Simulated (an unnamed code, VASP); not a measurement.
One calculation of MgSe, two programs

```
CELL_PARAMETERS angstrom
-0.02602 2.97220 2.99822
2.97220 -0.02602 2.99822
2.94618 2.94618 0.00000
ATOMIC_POSITIONS crystal
Mg 0.99837 0.99837 0.00163
Se 0.25163 0.25163 0.24837
```

Change from the starting cell: strained cell.

Alike in both runs: functional PBEsol; k mesh 6 × 6 × 6; occupations gaussian, width 0.02 eV; no spin polarisation.

The unnamed code relaxed the structure, and its values are those at the end. VASP's run is a single point on that final structure, the one shown.

|  | VASP | unnamed code |
| --- | --- | --- |
| version | VASP 6.6.1 | unnamed code |
| potentials or method | VASP PAW PBE potentials, release 64 (Mg, Se), cutoff 600 eV | scalar-relativistic, plane waves, PAW |
| valence electrons in the cell | 8 | 26 |

|  | VASP | unnamed code | unnamed code less VASP |
| --- | --- | --- | --- |
| gap on the k mesh at the Fermi level (eV) | 2.40 | 2.40 | -0.002 |
| least direct gap on the mesh (eV) | 2.40 | 2.40 | -0.002 |
| pressure (GPa) | -0.6 | -0.6 | 0.00 |

VASP's potentials were made for PBE, not for PBEsol, and the unnamed code warns of the same on its side. VASP's potentials hold 8 valence electrons a cell and the unnamed code's 26, so a difference there can come from the potentials and not from the codes. The unnamed code's warnings: stress scf threshold loose.

How long it took:

|  | unnamed code | VASP |
| --- | --- | --- |
| wall time | 4.8 s | not given |
| run on | 3 threads | 1 core |
| processor | Intel Xeon at 2.3 GHz | AMD EPYC 7R43 (Zen 3) |
| launch command | `dft run input.yaml --threads 3 --pin off --max-ram 6144MiB --backend cpu --events-out ev --progress --plain --runs-dir out` | `mpirun -np 1 vasp_std > vasp.out` |

Each time is that of a single run on a shared host, so it is rough. The unnamed code's time covers its whole relaxation, of 3 steps. The unnamed code was a development build.
